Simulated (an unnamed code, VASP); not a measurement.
Re: VASP beside the unnamed code

File INCAR:

```
ALGO = Normal ; EDIFF = 1E-6
ENCUT = 600 ; GGA = PE
GGA_COMPAT = F ; ISIF = 2
ISMEAR = 0 ; IVDW = 12
LASPH = T ; LCHARG = F
LREAL = F ; LWAVE = F
NBANDS = 22 ; NELM = 120
PREC = Accurate ; SIGMA = 0.1
```

The input KPOINTS:

```
k-points
0
Gamma
  9 9 2
```

File POSCAR:

```
Re
1.0
    2.7663873939      0.0000000000      0.0000000000
   -1.3831936969      2.3957617598      0.0000000000
    0.0000000000      0.0000000000      8.9388451600
Re
4
Direct
    0.0000000000      0.0000000000      0.0000000000
    0.3333333300      0.6666666700      0.2500000000
    0.0000000000      0.0000000000      0.5000000000
    0.6666666700      0.3333333300      0.7500000000
```

Input for the unnamed code:

```yaml
crystal:
  lattice:
    - [2.7663873939, 0.0, 0.0]
    - [-1.3831936969, 2.3957617598, 0.0]
    - [0.0, 0.0, 8.93884516]
  atoms:
    - { symbol: Re, position: [0.0, 0.0, 0.0] }
    - { symbol: Re, position: [0.33333333, 0.66666667, 0.25] }
    - { symbol: Re, position: [0.0, 0.0, 0.5] }
    - { symbol: Re, position: [0.66666667, 0.33333333, 0.75] }
basis:
  ecutwfc: 420
kpoints:
  mp_grid: { grid: [9, 9, 2] }
hamiltonian:
  xc: pbe
  dispersion: d3bj
scf:
  occupations: { method: gaussian, width: 0.1 }
output:
  forces: true
  stress: true
  eigenvalues: true
```

Alike in both runs: task single point; functional PBE; dispersion D3(BJ); k mesh 9 × 9 × 2; occupations gaussian, width 0.1 eV; no spin polarisation.

|  | VASP | unnamed code |
| --- | --- | --- |
| version | VASP 6.6.1 | unnamed code |
| potentials or method | VASP PAW PBE potentials, release 64 (Re) | scalar-relativistic, plane waves, PAW |
| plane-wave cutoff (eV) | 600 | 420 |
| valence electrons in the cell | 28 | 60 |

The unnamed code gave:

| Quantity | Value |
| --- | --- |
| gap on the k mesh at the Fermi level (eV) | none |
| pressure (GPa) | -3.6 |
| traceless stress, the component that is largest in VASP (GPa) | -0.40 |

Task: Estimate VASP's values.

Result: gap on the k mesh at the Fermi level (eV): none; pressure (GPa): -3.9; traceless stress, the component that is largest in VASP (GPa): -0.47.

A gap of «none» marks a metal or a gap that the smearing closes. VASP's potentials hold 28 valence electrons a cell and the unnamed code's 60, so a difference there can come from the potentials and not from the codes.

Neither program's run includes spin-orbit coupling.
